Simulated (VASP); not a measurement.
Here is a VASP 6.6.1 calculation.

INCAR

```
PREC = Accurate ; ENCUT = 500
EDIFF = 1E-6 ; ISMEAR = 0
SIGMA = 0.1 ; LREAL = F
LASPH = T ; NELM = 120
ALGO = Normal ; ISIF = 2
LWAVE = F ; LCHARG = T
GGA = PE ; LELF = T
LVHAR = T ; NBANDS = 16
GGA_COMPAT = F
```

Contents of KPOINTS:

```
regular mesh
0
Gamma
  12 12 12
```

File POSCAR:

```
Al2Au
1.0
    0.0000000000      3.0304391177      3.0304391177
    3.0304391177      0.0000000000      3.0304391177
    3.0304391177      3.0304391177      0.0000000000
Al Au
2 1
Direct
    0.2500000000      0.2500000000      0.2500000000
    0.7500000000      0.7500000000      0.7500000000
    0.0000000000      0.0000000000      0.0000000000
```

Potentials or basis: VASP PAW PBE potentials, release 64 (Al, Au).

Launch:

```bash
$ cat potpaw_PBE.64/Al/POTCAR potpaw_PBE.64/Au/POTCAR > POTCAR
$ mpirun -np 1 vasp_std > vasp.out
```

Task: Estimate the band gap on the k mesh.

Result: Zero (an odd number of electrons rules out a gap without spin polarisation).

Task: Estimate the pressure.

Result: -0.2 GPa.

Caveat: spin-orbit coupling is left out, which moves the levels of the heavy elements.

The PBE single point behind this (3 atoms in its input) needed 66 s (wall time) on one MPI rank of Intel Xeon 8481C. The host was shared, so the time is rough.
